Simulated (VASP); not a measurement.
# CdSiSb2 (P-4m2) in VASP: further runs

Runs on CdSiSb2. Level: r2SCAN. Tasks: single point.

Program: VASP 6.6.1. These are calculated values, not measurements. Logs are shortened: lines on timing, memory, paths and dates and some standing lists are left out, and cuts for length are marked.

### 1 The cell of the first run

Symmetry: P-4m2, No. 115, tetragonal system. The conventional cell has a = 4.426 Å, b = 4.426 Å, c = 12.966 Å, α = 90.00°, β = 90.00°, γ = 90.00°. Cd (site symmetry 2mm) has 4 Sb at 2.81 to 2.85 Å within 3.7 Å. Sb (site symmetry -4m2) has 4 Cd at 2.81 Å within 3.7 Å. Within 3.5 Å of Sb (site symmetry 2mm) lie 2 Si at 2.65 Å and 2 Cd at 2.85 Å. Sb (site symmetry -4m2) has 4 Si at 2.67 Å within 3.5 Å. Si (site symmetry 2mm) has 4 Sb at 2.65 to 2.67 Å within 3.5 Å.

### 2 Single point, r2SCAN (31.75 Å³/atom)

POSCAR reads:

```
CdSiSb2
1.0
    4.4261927980      0.0000000000      0.0000000000
    0.0000000000      4.4261927980      0.0000000000
    0.0000000000      0.0000000000     12.9662553688
Cd Sb Si
2 4 2
Direct
    0.5000000000      0.0000000000      0.8662240076
    0.0000000000      0.5000000000      0.1337759924
    0.5000000000      0.5000000000      0.0000000000
    0.0000000000      0.0000000000      0.2725738872
    0.5000000000      0.5000000000      0.5000000000
    0.0000000000      0.0000000000      0.7274261128
    0.5000000000      0.0000000000      0.3847463338
    0.0000000000      0.5000000000      0.6152536662
```

INCAR.step1 reads:

```
SYSTEM = CdSiSb2
  ALGO = Normal
  EDIFF = 1E-4
  ENCUT = 520
  GGA = PE
  ISMEAR = -1
  LASPH = .TRUE.
  LCHARG = .FALSE.
  LREAL = .FALSE.
  LWAVE = .TRUE.
  NBANDS = 36
  NELM = 100
  PREC = Accurate
  SIGMA = 0.02
```

INCAR.step2 reads:

```
SYSTEM = CdSiSb2
  ALGO = Normal
  EDIFF = 1E-7
  ENCUT = 520
  ISIF = 2
  ISMEAR = -1
  ISTART = 1
  LASPH = .TRUE.
  LCHARG = .TRUE.
  LELF = .TRUE.
  LMIXTAU = .TRUE.
  LREAL = .FALSE.
  LVHAR = .TRUE.
  LWAVE = .FALSE.
  METAGGA = R2SCAN
  NBANDS = 36
  NELM = 100
  PREC = Accurate
  SIGMA = 0.02
```

KPOINTS reads:

```
k-points
0
G
  6 6 2
  0 0 0
```

Potentials or basis: VASP PAW PBE potentials, release 64 (Cd, Sb, Si).

Command:

```sh
cat potpaw_PBE.64/Cd/POTCAR potpaw_PBE.64/Sb/POTCAR potpaw_PBE.64/Si/POTCAR > POTCAR
cp INCAR.step1 INCAR
mpirun -np 1 vasp_std > vasp.out
cp INCAR.step2 INCAR
mpirun -np 1 vasp_std > vasp.out
```

OUTCAR:

```text
SYSTEM = CdSiSb2
   EDIFF = 1E-7
   ENCUT = 520
   ISIF = 2
   ISMEAR = -1
   ISTART = 1
   LASPH = .TRUE.
   LREAL = .FALSE.
   METAGGA = R2SCAN
   NELM = 100
   PREC = Accurate

 ion  position               nearest neighbor table
   1  0.500  0.000  0.866-   3 2.81   3 2.81   6 2.85   6 2.85
   2  0.000  0.500  0.134-   3 2.81   3 2.81   4 2.85   4 2.85
   3  0.500  0.500  0.000-   1 2.81   2 2.81   1 2.81   2 2.81
   4  0.000  0.000  0.273-   7 2.65   7 2.65   2 2.85   2 2.85
   5  0.500  0.500  0.500-   7 2.67   8 2.67   7 2.67   8 2.67
   6  0.000  0.000  0.727-   8 2.65   8 2.65   1 2.85   1 2.85
   7  0.500  0.000  0.385-   4 2.65   4 2.65   5 2.67   5 2.67
   8  0.000  0.500  0.615-   6 2.65   6 2.65   5 2.67   5 2.67

  LATTYP: Found a simple tetragonal cell.
 ALAT       =     4.4261927980
 C/A-ratio  =     2.9294375461

  Lattice vectors:

 A1 = (   4.4261927980,   0.0000000000,   0.0000000000)
 A2 = (   0.0000000000,   4.4261927980,   0.0000000000)
 A3 = (   0.0000000000,   0.0000000000,  12.9662553688)

Analysis of symmetry for initial positions (statically):
=====================================================================
 Subroutine PRICEL returns:
 Original cell was already a primitive cell.

 Routine SETGRP: Setting up the symmetry group for a
 simple tetragonal supercell.

 Subroutine GETGRP returns: Found  8 space group operations
 (whereof  8 operations were pure point group operations)
 out of a pool of 16 trial point group operations.

The static configuration has the point symmetry D_2d.

Analysis of symmetry for dynamics (positions and initial velocities):
=====================================================================
 Subroutine PRICEL returns:
 Original cell was already a primitive cell.

 Routine SETGRP: Setting up the symmetry group for a
 simple tetragonal supercell.

 Subroutine GETGRP returns: Found  8 space group operations
 (whereof  8 operations were pure point group operations)
 out of a pool of 16 trial point group operations.

The dynamic configuration has the point symmetry D_2d.

 Subroutine INISYM returns: Found  8 space group operations
 (whereof  8 operations are pure point group operations),
 and found     1 'primitive' translations

----------------------------------------------------------------------------------------
[... 102 lines left out ...]
   EDIFFG = 0.1E-05   stopping-criterion for IOM
   NSW    =      0    number of steps for IOM
   IBRION =     -1    ionic relax: 0-MD 1-quasi-New 2-CG
   NFREE  =      0    steps in history (QN), initial steepest desc. (CG)
   ISIF   =      2    stress and relaxation
   ISYM   =      2    0-nonsym 1-usesym 2-fastsym
   POTIM  = 0.5000    time-step for ionic-motion
   TEBEG  =    0.0;   TEEND  =   0.0 temperature during run
   PSTRESS=    0.0 pullay stress
   NELECT =      52.0000    total number of electrons
   NUPDOWN=      -1.0000    fix difference up-down
   EMIN   =  10.00;   EMAX   =-10.00  energy-range for DOS
   EFERMI =   0.00;   METHOD = LEGACY
   ISMEAR =    -1;   SIGMA  =   0.02  broadening in eV -4-tet -1-fermi 0-gaus
   EFERMI_NEDOS =   21; number of points for ismear=-14 and -15
   IALGO  =     38    algorithm
   IMIX   =      4    mixing-type and parameters
     AMIX     =   0.40;   BMIX     =  1.00
     AMIX_MAG =   1.60;   BMIX_MAG =  1.00
  volume/ion in A,a.u.               =      31.75       214.28
  Fermi-wavevector in a.u.,A,eV,Ry     =   0.964830  1.823265 12.665626  0.930897
  Thomas-Fermi vector in A             =   2.094495
   LORBIT       =      0    0 simple, 1 ext, 2 COOP (PROOUT), +10 PAW based schemes
   METAGGA = R2SCAN    functional components
   LHFCALC =     F    Hartree Fock is set to
   AEXX    =    0.0000 exact exchange contribution
   IVDW    =     0    specifies the selected vdW correction
   LEPSILON=     F    determine dielectric tensor
   LRPA    =     F    only Hartree local field effects (RPA)
 non-spin polarized calculation
  energy-cutoff  :      520.00
  volume of cell :      254.02
 maximum number of plane-waves:      6876
 NGX is ok and might be reduce to    36

 number of electron      52.0000007 magnetization

 Free energy of the ion-electron system (eV)
  ---------------------------------------------------
  ext. energy  EPLUGINS =         0.00000000
  ---------------------------------------------------
  free energy    TOTEN  =      -159.24788044 eV

  energy without entropy =     -159.24205310  energy(sigma->0) =     -159.24496677

 E-fermi :   3.9310     XC(G=0):  -9.1539

 val. band max:        3.9201844575   @ k =   0.1667   0.0000   0.0000
 cond. band min:       3.9371890084   @ k =   0.5000   0.0000   0.5000
 fundamental gap:      0.0170045509
 Fermi energy:         3.9309832158

 k-point     1 :       0.0000    0.0000    0.0000
  band No.  band energies     occupation
      1      -8.7254      2.00000
      2      -7.4318      2.00000
      3      -6.3836      2.00000
      4      -6.1146      2.00000
      5      -5.1109      2.00000
      6      -5.0448      2.00000
[... 769 lines left out ...]
     35       9.6184      0.00000
     36       9.8273      0.00000

------------------------ aborting loop because EDIFF is reached ----------------------------------------

  FORCE on cell =-STRESS in cart. coord.  units (eV):
  Direction    XX          YY          ZZ          XY          YZ          ZX
  --------------------------------------------------------------------------------------
  -------------------------------------------------------------------------------------
  Total       -1.8364446     -1.8364446     -1.8453773      0.0000000      0.0000000     -0.0000000
  in kB      -11.5827904    -11.5827904    -11.6391301      0.0000000      0.0000000     -0.0000000
  external PRESSURE =     -11.6015703 kB  Pullay stress =       0.0000000 kB

 VOLUME and BASIS-vectors are now :
 -----------------------------------------------------------------------------
  energy-cutoff  :      520.00
  volume of cell :      254.02
      direct lattice vectors                 reciprocal lattice vectors
     4.426192798  0.000000000  0.000000000     0.225927800  0.000000000  0.000000000
     0.000000000  4.426192798  0.000000000     0.000000000  0.225927800  0.000000000
     0.000000000  0.000000000 12.966255369     0.000000000  0.000000000  0.077123269

 POSITION                                       TOTAL-FORCE (eV/Angst)
 -----------------------------------------------------------------------------------
      2.21310      0.00000     11.23168         0.000000      0.000000      0.006646
      0.00000      2.21310      1.73457        -0.000000      0.000000     -0.006646
      2.21310      2.21310      0.00000        -0.000000      0.000000      0.000000
      0.00000      0.00000      3.53426        -0.000000      0.000000     -0.014286
      2.21310      2.21310      6.48313        -0.000000     -0.000000      0.000000
      0.00000      0.00000      9.43199        -0.000000      0.000000      0.014286
      2.21310      0.00000      4.98872        -0.000000      0.000000      0.005100
      0.00000      2.21310      7.97754        -0.000000      0.000000     -0.005100
 -----------------------------------------------------------------------------------
    total drift:                                0.000000     -0.000000     -0.000000

  FREE ENERGIE OF THE ION-ELECTRON SYSTEM (eV)
  ---------------------------------------------------
  free  energy   TOTEN  =      -159.2478804367 eV

  energy  without entropy=     -159.2420530981  energy(sigma->0) =     -159.24496677
```

OSZICAR.step1:

```text
N       E                     dE             d eps       ncg     rms          rms(c)
DAV:   1     0.290848849561E+03    0.29085E+03   -0.20360E+04  1440   0.120E+03
DAV:   2    -0.883090638069E+01   -0.29968E+03   -0.28976E+03  1592   0.257E+02
DAV:   3    -0.277051808714E+02   -0.18874E+02   -0.18592E+02  1696   0.676E+01
DAV:   4    -0.279831443818E+02   -0.27796E+00   -0.27651E+00  1672   0.753E+00
DAV:   5    -0.279880608028E+02   -0.49164E-02   -0.49158E-02  1876   0.110E+00    0.768E+00
DAV:   6    -0.275544235892E+02    0.43364E+00   -0.11672E+00  1624   0.851E+00    0.551E+00
DAV:   7    -0.275112261778E+02    0.43197E-01   -0.35973E-01  1700   0.295E+00    0.221E+00
DAV:   8    -0.275086074587E+02    0.26187E-02   -0.65439E-02  1716   0.199E+00    0.515E-01
DAV:   9    -0.275082914609E+02    0.31600E-03   -0.53620E-03  1728   0.377E-01    0.316E-01
DAV:  10    -0.275087163530E+02   -0.42489E-03   -0.26378E-03  1584   0.219E-01    0.541E-02
DAV:  11    -0.275087511681E+02   -0.34815E-04   -0.35972E-04  1388   0.137E-01
   1 F= -.27508751E+02 E0= -.27505847E+02  d E =-.580919E-02
```

It took 22 min on 1 thread of Intel Xeon 8259CL, shared host; peak memory 0.49 GiB.

What came out:

```
Free energy            : -159.2479 eV
Pressure               : -1.2 GPa
Largest force          : 0.014 eV/Å
Band gap on the k mesh : zero (bands 26 and 27 overlap by 0.21 eV)
```

Forces on the atoms (eV/Å):
```
Cd   0.000  0.000  0.007
Cd   0.000  0.000 -0.007
Sb   0.000  0.000  0.000
Sb   0.000  0.000 -0.014
Sb   0.000  0.000  0.000
Sb   0.000  0.000  0.014
Si   0.000  0.000  0.005
Si   0.000  0.000 -0.005
```

Caveat: semilocal functionals underestimate gaps, and a narrow one can read as zero; the PAW data sets were made with another functional, which shifts forces and pressure a little; spin-orbit coupling is left out, which moves the levels of the heavy elements.

### 3 Single point, r2SCAN (32.68 Å³/atom)

This run uses another cell than the first one, of 32.68 Å³/atom.

POSCAR, as its differences from that of step 2:

```diff
@@ -2,5 +2,5 @@
 1.0
-    4.4261927980      0.0000000000      0.0000000000
-    0.0000000000      4.4261927980      0.0000000000
-    0.0000000000      0.0000000000     12.9662553688
+    4.4687549552      0.0000000000      0.0000000000
+    0.0000000000      4.4687549552      0.0000000000
+    0.0000000000      0.0000000000     13.0909385499
 Cd Sb Si
```

INCAR.step1 reads:

```
ALGO = Normal
EDIFF = 1E-4
ENCUT = 520
GGA = PE
ISMEAR = -1
LASPH = T
LCHARG = F
LREAL = F
LWAVE = T
NBANDS = 36
NELM = 100
PREC = Accurate
SIGMA = 0.02
```

INCAR.step2 reads:

```
ALGO = Normal
EDIFF = 1E-6
ENCUT = 520
ISIF = 2
ISMEAR = -1
ISTART = 1
LASPH = T
LCHARG = F
LMIXTAU = T
LREAL = F
LWAVE = F
METAGGA = R2SCAN
NBANDS = 36
NELM = 100
PREC = Accurate
SIGMA = 0.02
```

KPOINTS reads:

```
k-points
0
Gamma
  6 6 2
```

Potentials or basis: VASP PAW PBE potentials, release 64 (Cd, Sb, Si).

Command:

```sh
cat potpaw_PBE.64/Cd/POTCAR potpaw_PBE.64/Sb/POTCAR potpaw_PBE.64/Si/POTCAR > POTCAR
cp INCAR.step1 INCAR
mpirun -np 1 vasp_std > vasp.out
cp INCAR.step2 INCAR
mpirun -np 1 vasp_std > vasp.out
```

Run time: 19 min. Hardware: 1 thread of Intel Xeon 8259CL, shared host; peak memory 0.49 GiB.

The run converged. Its results:

```yaml
Free_energy: -159.1682 eV
Pressure: -2.3 GPa
Largest_force: 0.018 eV/Å
Band_gap_on_the_k_mesh: zero (bands 26 and 27 overlap by 0.24 eV)
```

Forces on the atoms (eV/Å):
```
Cd   0.000  0.000  0.018
Cd   0.000  0.000 -0.018
Sb   0.000  0.000  0.000
Sb   0.000  0.000 -0.007
Sb   0.000  0.000  0.000
Sb   0.000  0.000  0.007
Si   0.000  0.000  0.011
Si   0.000  0.000 -0.011
```

Levels at points of the mesh, in eV from the Fermi level:
```
           k point  band 23  band 24  band 25  band 26  band 27  band 28  band 29  band 30
(0.00, 0.00, 0.00)    -0.81    -0.68    -0.53    -0.21     0.04     0.24     0.24     0.63
(0.50, 0.00, 0.00)    -1.53    -1.19    -0.47    -0.34    -0.23     0.25     1.96     2.08
(0.50, 0.50, 0.00)    -2.71    -2.09    -2.09    -1.64     0.79     0.96     0.96     1.31
(0.00, 0.00, 0.50)    -0.64    -0.64    -0.28    -0.20    -0.01    -0.01     0.52     0.76
(0.50, 0.00, 0.50)    -2.33    -1.85    -0.34    -0.02     0.10     0.25     2.14     2.41
(0.50, 0.50, 0.50)    -2.81    -2.16    -2.16    -1.69     1.08     1.32     1.32     1.77
```

Caveat: semilocal functionals underestimate gaps, and a narrow one can read as zero; the PAW data sets were made with another functional, which shifts forces and pressure a little; spin-orbit coupling is left out, which moves the levels of the heavy elements.

The gap in the log of VASP goes by the Fermi energy; the results here count the filled bands.